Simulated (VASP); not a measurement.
A run of VASP 6.6.1:

File INCAR:

```
SYSTEM = WCl
PREC = Accurate ; ENCUT = 500
EDIFF = 1E-7 ; ISMEAR = 0
SIGMA = 0.2 ; LREAL = .False.
LASPH = .True. ; NELM = 120
ALGO = Normal ; ISIF = 3
LWAVE = .False. ; LCHARG = .False.
GGA = PE ; IBRION = 2
NSW = 36 ; EDIFFG = -0.08
GGA_COMPAT = .False. ; NELMIN = 4
```

The input KPOINTS:

```
regular mesh
0
Gamma
  7 7 4
  0 0 0
```

File POSCAR:

```
WCl
1.0
    1.7382628900     -2.5147995300      0.0000000000
    1.7382628900      2.5147995300      0.0000000000
    0.0000000000      0.0000000000      4.7819173600
W Cl
1 1
Direct
    0.0000000000      0.0000000000      0.0000000000
    0.5000000000      0.5000000000      0.5000000000
```

Potentials or basis: VASP PAW PBE potentials, release 64 (W_sv, Cl).

Launch:

```sh
$ cat potpaw_PBE.64/W_sv/POTCAR potpaw_PBE.64/Cl/POTCAR > POTCAR
$ mpirun -np 1 vasp_std > vasp.out
```

Hardware: 1 thread of Intel(R) Xeon(R) Processor (Emerald Rapids), with other jobs on the host.

Task: How long does it take, and how much memory?

Result: Wall time 110 s on 1 thread of Intel(R) Xeon(R) Processor (Emerald Rapids), with other jobs on the host, peak memory 0.18 GiB. Counts: scf iterations 102, k points 48, ion steps 10.
